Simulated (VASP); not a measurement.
A run of VASP 6.6.1 is set up as follows.

File POSCAR:

```
MoS2
1.0
    3.0735493679      0.0000000000      0.0000000000
   -1.5367746840      2.6617718324      0.0000000000
    0.0000000000      0.0000000000     11.2716253179
Mo S
2 4
Direct
    0.3333333333      0.6666666667      0.2500000000
    0.6666666667      0.3333333333      0.7500000000
    0.3333333333      0.6666666667      0.6116900218
    0.6666666667      0.3333333333      0.1116900218
    0.3333333333      0.6666666667      0.8883099782
    0.6666666667      0.3333333333      0.3883099782
```

File INCAR.step1:

```
SYSTEM = MoS2
  PREC = Accurate
  ENCUT = 520
  ISMEAR = 0
  SIGMA = 0.1
  LREAL = .False.
  LASPH = .True.
  NELM = 80
  NBANDS = 35
  GGA = PE
  ALGO = Normal
  EDIFF = 1E-4
  LWAVE = .True.
  LCHARG = .False.
```

File INCAR.step2:

```
SYSTEM = MoS2
  PREC = Accurate
  ENCUT = 520
  EDIFF = 1E-6
  ISMEAR = 0
  SIGMA = 0.1
  LREAL = .False.
  LASPH = .True.
  NELM = 80
  ALGO = Normal
  ISIF = 2
  LWAVE = .False.
  LCHARG = .False.
  METAGGA = R2SCAN
  LMIXTAU = .True.
  IVDW = 12
  VDW_S6 = 1.0
  VDW_S8 = 0.78981345
  VDW_A1 = 0.49484001
  VDW_A2 = 5.73083694
  NBANDS = 35
  ISTART = 1
```

File KPOINTS:

```
Automatic mesh
0
Gamma
  9 9 2
  0 0 0
```

Potentials or basis: VASP PAW PBE potentials, release 64 (Mo_sv, S).

Run with:

```sh
$ cat potpaw_PBE.64/Mo_sv/POTCAR potpaw_PBE.64/S/POTCAR > POTCAR
$ cp INCAR.step1 INCAR
$ mpirun -np 1 vasp_std > vasp.out
$ cp INCAR.step2 INCAR
$ mpirun -np 1 vasp_std > vasp.out
```

(1) Predict the band gap on the k mesh.

(2) Predict the pressure.

(3) Estimate the dispersion energy per atom.

(4) Predict the largest force.

Answers

(1) 0.53 eV (least direct gap 1.96 eV).

(2) 13.8 GPa.

(3) -0.235 eV.

(4) 0.004 eV/Å.

Caveat: the cell stands under pressure; the PAW data sets were made with another functional, which shifts forces and pressure a little.

Run time: the r2SCAN+D3(BJ) single point behind this (6 atoms in its input) took 6.2 min (wall time) on one MPI rank of virtual AMD Turin. The host was shared with other jobs, which can slow a run.
